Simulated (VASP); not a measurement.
# TaBr (P4/mmm) in VASP: single point with PBE

Aim: the single point of TaBr with PBE.

All numbers are computed with VASP 6.6.1; they aren't measurements. Logs are shortened: lines on timing, memory, paths and dates and some standing lists are left out, and cuts for length are marked.

### Step 1. The cell of the first run

Symmetry: P4/mmm, No. 123, tetragonal system. The conventional cell has a = 3.799 Å, b = 3.799 Å, c = 4.366 Å, α = 90.00°, β = 90.00°, γ = 90.00°. Ta (site symmetry 4/mmm) has 4 Br at 2.69 Å within 3.5 Å. Within 3.5 Å of Br (site symmetry 4/mmm) lie 4 Ta at 2.69 Å.

The cell was generated, and may not be a known phase.

### Step 2. Single point, PBE

INCAR reads:

```
ALGO = Normal
EDIFF = 1E-6
ENCUT = 500
GGA = PE
GGA_COMPAT = F
ISIF = 2
ISMEAR = 0
LASPH = T
LCHARG = F
LREAL = F
LWAVE = F
NBANDS = 16
NELM = 120
PREC = Accurate
SIGMA = 0.1
```

KPOINTS reads:

```
k-points
0
Gamma
  4 4 4
```

POSCAR reads:

```
TaBr
1.0
    3.7988968700      0.0000000000      0.0000000000
    0.0000000000      3.7988968700      0.0000000000
    0.0000000000      0.0000000000      4.3657737500
Ta Br
1 1
Direct
    0.5000000000      0.5000000000      0.0000000000
    0.0000000000      0.0000000000      0.0000000000
```

Potentials or basis: VASP PAW PBE potentials, release 64 (Ta_pv, Br).

Run with:

```
cat potpaw_PBE.64/Ta_pv/POTCAR potpaw_PBE.64/Br/POTCAR > POTCAR
mpirun -np 1 vasp_std > vasp.out
```

OUTCAR:

```text
EDIFF = 1E-6
   ENCUT = 500
   GGA = PE
   ISIF = 2
   ISMEAR = 0
   LASPH = T
   LREAL = F
   NELM = 120
   PREC = Accurate

 ion  position               nearest neighbor table
   1  0.500  0.500  0.000-   2 2.69   2 2.69   2 2.69   2 2.69
   2  0.000  0.000  0.000-   1 2.69   1 2.69   1 2.69   1 2.69

  LATTYP: Found a simple tetragonal cell.
 ALAT       =     3.7988968700
 C/A-ratio  =     1.1492214449

  Lattice vectors:

 A1 = (   3.7988968700,   0.0000000000,   0.0000000000)
 A2 = (   0.0000000000,   3.7988968700,   0.0000000000)
 A3 = (   0.0000000000,   0.0000000000,   4.3657737500)

Analysis of symmetry for initial positions (statically):
=====================================================================
 Subroutine PRICEL returns:
 Original cell was already a primitive cell.

 Routine SETGRP: Setting up the symmetry group for a
 simple tetragonal supercell.

 Subroutine GETGRP returns: Found 16 space group operations
 (whereof 16 operations were pure point group operations)
 out of a pool of 16 trial point group operations.

The static configuration has the point symmetry D_4h.

Analysis of symmetry for dynamics (positions and initial velocities):
=====================================================================
 Subroutine PRICEL returns:
 Original cell was already a primitive cell.

 Routine SETGRP: Setting up the symmetry group for a
 simple tetragonal supercell.

 Subroutine GETGRP returns: Found 16 space group operations
 (whereof 16 operations were pure point group operations)
 out of a pool of 16 trial point group operations.

The dynamic configuration has the point symmetry D_4h.

 Subroutine INISYM returns: Found 16 space group operations
 (whereof 16 operations are pure point group operations),
 and found     1 'primitive' translations

----------------------------------------------------------------------------------------

                                     Primitive cell

  volume of cell :      63.0052

  direct lattice vectors                    reciprocal lattice vectors
     3.798896870  0.000000000  0.000000000     0.263234311  0.000000000  0.000000000
     0.000000000  3.798896870  0.000000000     0.000000000  0.263234311  0.000000000
     0.000000000  0.000000000  4.365773750     0.000000000  0.000000000  0.229054472

  length of vectors
     3.798896870  3.798896870  4.365773750     0.263234311  0.263234311  0.229054472

  position of ions in fractional coordinates (direct lattice)
     0.500000000  0.500000000  0.000000000
     0.000000000  0.000000000  0.000000000

  ion indices of the primitive-cell ions
   primitive index   ion index
                 1           1
                 2           2

----------------------------------------------------------------------------------------

 KPOINTS: k-points

Automatic generation of k-mesh.
 Grid dimensions read from file:
 generate k-points for:    4    4    4

 Generating k-lattice:

  Cartesian coordinates                     Fractional coordinates (reciprocal lattice)
     0.065808578  0.000000000  0.000000000     0.250000000  0.000000000  0.000000000
     0.000000000  0.065808578  0.000000000     0.000000000  0.250000000  0.000000000
     0.000000000  0.000000000  0.057263618     0.000000000  0.000000000  0.250000000

  Length of vectors
     0.065808578  0.065808578  0.057263618

  Shift w.r.t. Gamma in fractional coordinates (k-lattice)
     0.000000000  0.000000000  0.000000000

 Subroutine IBZKPT returns following result:
 ===========================================

 Found     18 irreducible k-points:

 Following reciprocal coordinates:
            Coordinates               Weight
  0.000000  0.000000  0.000000      1.000000
  0.250000  0.000000  0.000000      4.000000
  0.500000  0.000000  0.000000      2.000000
  0.250000  0.250000  0.000000      4.000000
  0.500000  0.250000  0.000000      4.000000
  0.500000  0.500000  0.000000      1.000000
[... 10 lines left out ...]
  0.500000  0.250000  0.500000      4.000000
  0.500000  0.500000  0.500000      1.000000
   k-points           NKPTS =     18   k-points in BZ     NKDIM =     18   number of bands    NBANDS=     16
   number of dos      NEDOS =    301   number of ions     NIONS =      2
   total plane-waves  NPLWV =  25088
   dimension x,y,z NGX =    28 NGY =   28 NGZ =   32
   dimension x,y,z NGXF=    56 NGYF=   56 NGZF=   64
   ions per type =               1   1
   NGX,Y,Z   is equivalent  to a cutoff of  12.25, 12.25, 12.19 a.u.
   NGXF,Y,Z  is equivalent  to a cutoff of  24.51, 24.51, 24.37 a.u.
 SYSTEM =  unknown system
   PREC   = accura    normal or accurate (medium, high low for compatibility)
   ISTART =      0    job   : 0-new  1-cont  2-samecut
   ICHARG =      2    charge: 1-file 2-atom 10-const
   ISPIN  =      1    spin polarized calculation?
   LNONCOLLINEAR =      F non collinear calculations
   LSORBIT =      F    spin-orbit coupling
   LASPH  =      T    aspherical Exc in radial PAW
   ENCUT  =  500.0 eV  36.75 Ry    6.06 a.u.   6.93  6.93  7.96*2*pi/ulx,y,z
   NELM   =    120;   NELMIN=  2; NELMDL= -5     # of ELM steps
   EDIFF  = 0.1E-05   stopping-criterion for ELM
   LREAL  =      F    real-space projection
   EDIFFG = 0.1E-04   stopping-criterion for IOM
   NSW    =      0    number of steps for IOM
   IBRION =     -1    ionic relax: 0-MD 1-quasi-New 2-CG
   NFREE  =      0    steps in history (QN), initial steepest desc. (CG)
   ISIF   =      2    stress and relaxation
   ISYM   =      2    0-nonsym 1-usesym 2-fastsym
   POTIM  = 0.5000    time-step for ionic-motion
   TEBEG  =    0.0;   TEEND  =   0.0 temperature during run
   PSTRESS=    0.0 pullay stress
   NELECT =      18.0000    total number of electrons
   NUPDOWN=      -1.0000    fix difference up-down
   EMIN   =  10.00;   EMAX   =-10.00  energy-range for DOS
   EFERMI =   0.00;   METHOD = LEGACY
   ISMEAR =     0;   SIGMA  =   0.10  broadening in eV -4-tet -1-fermi 0-gaus
   EFERMI_NEDOS =   21; number of points for ismear=-14 and -15
   IALGO  =     38    algorithm
   IMIX   =      4    mixing-type and parameters
     AMIX     =   0.40;   BMIX     =  1.00
     AMIX_MAG =   1.60;   BMIX_MAG =  1.00
  volume/ion in A,a.u.               =      31.50       212.59
  Fermi-wavevector in a.u.,A,eV,Ry     =   1.078219  2.037538 15.817533  1.162556
  Thomas-Fermi vector in A             =   2.214152
   LORBIT       =      0    0 simple, 1 ext, 2 COOP (PROOUT), +10 PAW based schemes
   GGA     = PE    functional components
   LHFCALC =     F    Hartree Fock is set to
   AEXX    =    0.0000 exact exchange contribution
   IVDW    =     0    specifies the selected vdW correction
   LEPSILON=     F    determine dielectric tensor
   LRPA    =     F    only Hartree local field effects (RPA)
 non-spin polarized calculation
 Gauss-broadening in eV      SIGMA  =   0.10
  energy-cutoff  :      500.00
  volume of cell :       63.01
 maximum number of plane-waves:      1632
 NGX is ok and might be reduce to    28

 number of electron      18.0000005 magnetization

 Free energy of the ion-electron system (eV)
  ---------------------------------------------------
  ext. energy  EPLUGINS =         0.00000000
  ---------------------------------------------------
  free energy    TOTEN  =        -9.93008347 eV

  energy without entropy =       -9.90074865  energy(sigma->0) =       -9.91541606

 E-fermi :   2.9658     XC(G=0):  -8.9099

 val. band max:        2.9254643936   @ k =   0.5000   0.2500   0.0000
 cond. band min:       2.9719464223   @ k =   0.5000   0.2500   0.2500
 fundamental gap:      0.0464820287
 Fermi energy:         2.9657680826

 k-point     1 :       0.0000    0.0000    0.0000
  band No.  band energies     occupation
      1     -32.8005      2.00000
      2     -32.8005      2.00000
      3     -32.5881      2.00000
      4     -15.2473      2.00000
      5      -2.4286      2.00000
      6      -2.4286      2.00000
[... 8 lines left out ...]
     15      10.5519      0.00000
     16      12.7670      0.00000

 k-point     2 :       0.2500    0.0000    0.0000
  band No.  band energies     occupation
      1     -32.8288      2.00000
      2     -32.7965      2.00000
      3     -32.5863      2.00000
      4     -14.9924      2.00000
      5      -4.3469      2.00000
      6      -3.2573      2.00000
[... 8 lines left out ...]
     15       8.8879      0.00000
     16      10.0324      0.00000

 k-point     3 :       0.5000    0.0000    0.0000
  band No.  band energies     occupation
      1     -32.8569      2.00000
      2     -32.7924      2.00000
      3     -32.5845      2.00000
      4     -14.7112      2.00000
      5      -5.5662      2.00000
      6      -3.8325      2.00000
[... 8 lines left out ...]
     15       8.0853      0.00000
     16       8.6128      0.00000

 k-point     4 :       0.2500    0.2500    0.0000
  band No.  band energies     occupation
      1     -32.8249      2.00000
      2     -32.8220      2.00000
      3     -32.5846      2.00000
      4     -14.8848      2.00000
      5      -4.6637      2.00000
      6      -3.4819      2.00000
[... 8 lines left out ...]
     15       8.9316      0.00000
     16       9.3983      0.00000
[... 210 lines left out ...]
 k-point    16 :       0.2500    0.2500    0.5000
  band No.  band energies     occupation
      1     -32.8245      2.00000
      2     -32.8216      2.00000
      3     -32.5898      2.00000
      4     -14.8457      2.00000
      5      -4.5711      2.00000
      6      -3.3953      2.00000
[... 8 lines left out ...]
     15       9.4905      0.00000
     16      10.6307      0.00000

 k-point    17 :       0.5000    0.2500    0.5000
  band No.  band energies     occupation
      1     -32.8498      2.00000
      2     -32.8177      2.00000
      3     -32.5880      2.00000
      4     -14.7406      2.00000
      5      -4.7313      2.00000
      6      -3.7931      2.00000
[... 8 lines left out ...]
     15       9.4974      0.00000
     16      10.3462      0.00000

 k-point    18 :       0.5000    0.5000    0.5000
  band No.  band energies     occupation
      1     -32.8431      2.00000
      2     -32.8431      2.00000
      3     -32.5864      2.00000
      4     -14.8080      2.00000
      5      -3.7777      2.00000
      6      -3.7777      2.00000
[... 8 lines left out ...]
     15      10.4562      0.00000
     16      10.4562      0.00000

------------------------ aborting loop because EDIFF is reached ----------------------------------------

  FORCE on cell =-STRESS in cart. coord.  units (eV):
  Direction    XX          YY          ZZ          XY          YZ          ZX
  --------------------------------------------------------------------------------------
  -------------------------------------------------------------------------------------
  Total       -2.0720702     -2.0720702     -3.1601124      0.0000000      0.0000000     -0.0000000
  in kB      -52.6912871    -52.6912871    -80.3594371      0.0000000      0.0000000     -0.0000000
  external PRESSURE =     -61.9140038 kB  Pullay stress =       0.0000000 kB

 VOLUME and BASIS-vectors are now :
 -----------------------------------------------------------------------------
  energy-cutoff  :      500.00
  volume of cell :       63.01
      direct lattice vectors                 reciprocal lattice vectors
     3.798896870  0.000000000  0.000000000     0.263234311  0.000000000  0.000000000
     0.000000000  3.798896870  0.000000000     0.000000000  0.263234311  0.000000000
     0.000000000  0.000000000  4.365773750     0.000000000  0.000000000  0.229054472

 POSITION                                       TOTAL-FORCE (eV/Angst)
 -----------------------------------------------------------------------------------
      1.89945      1.89945      0.00000         0.000000      0.000000      0.000000
      0.00000      0.00000      0.00000         0.000000      0.000000      0.000000
 -----------------------------------------------------------------------------------
    total drift:                                0.000000      0.000000     -0.000000

  FREE ENERGIE OF THE ION-ELECTRON SYSTEM (eV)
  ---------------------------------------------------
  free  energy   TOTEN  =        -9.9300834652 eV

  energy  without entropy=       -9.9007486460  energy(sigma->0) =       -9.91541606
```

It took 13 s on 1 thread of Intel Xeon 8259CL, shared host; peak memory 0.17 GiB.

What came out:

```
Free energy            : -9.9301 eV
Pressure               : -6.2 GPa
Band gap on the k mesh : zero (bands 9 and 10 overlap by 1.34 eV)
```

Stress tensor (GPa, compression positive):
```
-5.27  0.00  0.00
 0.00 -5.27  0.00
 0.00  0.00 -8.04
```

Caveat: the k points lie up to 0.41 Å⁻¹ apart, too coarse for converged energies and pressures of a metal; spin-orbit coupling is left out, which moves the levels of the heavy elements.

The gap in the log of VASP goes by the Fermi energy; the results here count the filled bands.